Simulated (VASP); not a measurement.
Input of a VASP 6.6.1 run:

Contents of INCAR:

```
SYSTEM = H
PREC = Accurate
ENCUT = 400
EDIFF = 1E-6
ISMEAR = 0
SIGMA = 0.05
LREAL = .FALSE.
LASPH = .TRUE.
NELM = 120
ALGO = Normal
ISIF = 2
LWAVE = .FALSE.
LCHARG = .FALSE.
LDIPOL = .TRUE.
IDIPOL = 3
DIPOL = 0.5 0.5 0.731
GGA = PE
IVDW = 12
NBANDS = 8
GGA_COMPAT = .FALSE.
NELMDL = -8
```

Contents of KPOINTS:

```
regular mesh
0
G
  3 3 1
  0 0 0
```

POSCAR

```
H
1.0
    5.9506164706      0.0000000000      0.0000000000
   -2.9753082353      5.1533850317      0.0000000000
    0.0000000000      0.0000000000     24.4485225033
H
2
Direct
    0.2561049204      1.0193501129      0.7460807419
    0.2404865017      0.9867545594      0.7160868562
```

Potentials or basis: VASP PAW PBE potentials, release 64 (H).

Command:

```sh
$ cat potpaw_PBE.64/H/POTCAR > POTCAR
$ mpirun -np 1 vasp_std > vasp.out
```

(1) Predict the gap between the frontier levels.

(2) Estimate the dispersion energy per atom.

(3) Predict the largest force.

Results:

(1) 9.97 eV, indirect (least direct gap 9.98 eV).

(2) -0.002 eV.

(3) 0.055 eV/Å.

Time and hardware: the PBE+D3(BJ) single point behind this (2 atoms in its input) took 32 s of wall time on one MPI rank of Intel Xeon 6975P-C (Granite Rapids). The host was shared with other jobs.
